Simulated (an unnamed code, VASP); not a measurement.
VS2 in VASP and in the unnamed code

File INCAR:

```
SYSTEM = VS2
PREC = Accurate
ENCUT = 400
EDIFF = 1E-6
ISMEAR = 0
SIGMA = 0.1
LREAL = .FALSE.
LASPH = .TRUE.
NELM = 200
ALGO = Normal
ISIF = 2
LWAVE = .FALSE.
LCHARG = .FALSE.
ISPIN = 2
MAGMOM = 0.43 0 0
LORBIT = 11
LMAXMIX = 4
LDIPOL = .TRUE.
IDIPOL = 3
DIPOL = 0.5 0.5 0.500
GGA = PE
IVDW = 12
NBANDS = 24
GGA_COMPAT = .FALSE.
NELMDL = -8
```

Contents of KPOINTS:

```
Automatic mesh
0
G
  15 15 1
  0 0 0
```

POSCAR

```
VS2
1.0
    3.3030000000      0.0000000000      0.0000000000
   -1.6515000000      2.8604819087      0.0000000000
    0.0000000000      0.0000000000     32.0000000000
V S
1 2
Direct
    0.0000000000      0.0000000000      0.5000000000
    0.3333333333      0.6666666667      0.5491250000
    0.6666666667      0.3333333333      0.4508750000
```

Input for the unnamed code:

```yaml
crystal:
  lattice:
    - [3.303, 0.0, 0.0]
    - [-1.6515, 2.8604819087, 0.0]
    - [0.0, 0.0, 32.0]
  atoms:
    - { symbol: V, position: [0.0, 0.0, 0.5], spin: 0.43 }
    - { symbol: S, position: [0.3333333333, 0.6666666667, 0.549125] }
    - { symbol: S, position: [0.6666666667, 0.3333333333, 0.450875] }
  periodic: [true, true, false]
basis:
  ecutwfc: 420
kpoints:
  mp_grid: { grid: [15, 15, 1] }
hamiltonian:
  xc: pbe
  dispersion: d3bj
scf:
  occupations: { method: gaussian, width: 0.1 }
output:
  forces: true
  stress: true
  eigenvalues: true
  populations: true
magnetization:
  spin_polarized: true
```

Alike in both runs: task single point; functional PBE; dispersion D3(BJ); k mesh 15 × 15 × 1; occupations gaussian, width 0.1 eV; collinear spin.

|  | VASP | unnamed code |
| --- | --- | --- |
| version | VASP 6.6.1 | unnamed code |
| potentials or method | VASP PAW PBE potentials, release 64 (V_sv, S), cutoff 400 eV | scalar-relativistic, plane waves, PAW |
| valence electrons in the cell | 25 | 25 |

|  | VASP | unnamed code | unnamed code less VASP |
| --- | --- | --- | --- |
| gap on the k mesh at the Fermi level (eV) | none | none | - |
| rms of the force components (eV/Å) | 0.846 | 0.850 | +0.0041 |
| net moment per atom (μB) | 0.25 | 0.25 | -0.003 |
| size of the moment on the site where the two differ most (μB) | 0.86 | 0.79 | -0.070 |

Site moments also hang on the region over which each program counts them. Atom by atom the forces differ by 0.004 eV/Å (rms over components). A gap of «none» marks a metal or a gap that the smearing closes. The unnamed code's warnings: stability check not made.

Cost of the runs:

|  | VASP | unnamed code |
| --- | --- | --- |
| wall time | not given | 30 s |
| run on | 1 core | 1 thread |
| processor | Intel Xeon Platinum 8488C (Sapphire Rapids) | Arm Neoverse V1 |
| launch command | `mpirun -np 1 vasp_std > vasp.out` | `dft run input.yaml --threads 1 --pin off --max-ram 3072MiB --backend cpu --events-out ev --progress --plain --runs-dir out` |

Each run was timed once on a host shared with other jobs, which can slow it. A time includes anything else that the run computed. The unnamed code was a development build. These times show the scale of the cost.
